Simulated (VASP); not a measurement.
BaTiO3:

```
Ba Ti O
1.0
     3.99980    0.00000    0.00000
     0.00000    3.99980    0.00000
     0.00000    0.00000    4.01800
Ba Ti O
1 1 3
Direct
  0.99557 0.99064 0.00350
  0.50254 0.49192 0.46877
  0.47922 0.51432 0.00641
  0.50273 0.00330 0.50938
  0.01995 0.49981 0.53994
```

This cell differs from its parent crystal: atoms moved at random.

Base run:

```yaml
Program: VASP 6.6.1
Functional: PBE
Potentials_or_basis: VASP PAW PBE potentials, release 64 (Ba_sv, Ti_sv, O)
Cutoff: 520 eV
k_mesh: 7 × 7 × 7
Occupations: fermi-dirac, width 0.05 eV
Spin: no spin polarisation
```

Its results: band gap on the k mesh 1.95 eV (least direct gap 2.21 eV); pressure 4.9 GPa; largest force 1.291 eV/Å.

Question: The run is repeated on the same cell with these changes: potentials or basis from VASP PAW PBE potentials, release 64 (Ba_sv, Ti_sv, O) to VASP PAW PBE potentials, release 64 (Ba_sv, Ti_sv, O_h); cutoff from 520 eV to 1340 eV; k mesh from 7 × 7 × 7 to 4 × 4 × 4. What comes out?

Answer: Band gap on the k mesh 1.87 eV (least direct gap 2.22 eV); pressure 4.7 GPa; largest force 1.309 eV/Å.

Caveats: the cell stands under pressure; spin-orbit coupling is left out, which moves the levels of the heavy elements; forces of over 1 eV/Å act on the atoms, so gaps and moduli don't describe the material at rest.

A k mesh can miss the band edges.

Cost: of two timed runs behind this (PBE single point; inputs of 5 atoms), the shorter took 2 min of wall time and the longer 3 min, on one MPI rank of AMD EPYC 9R45 (Zen 5) or Intel Xeon 6975P-C (Granite Rapids). Launch command: `mpirun -np 1 vasp_std > vasp.out`. The hosts were shared with other jobs, which can slow a run.
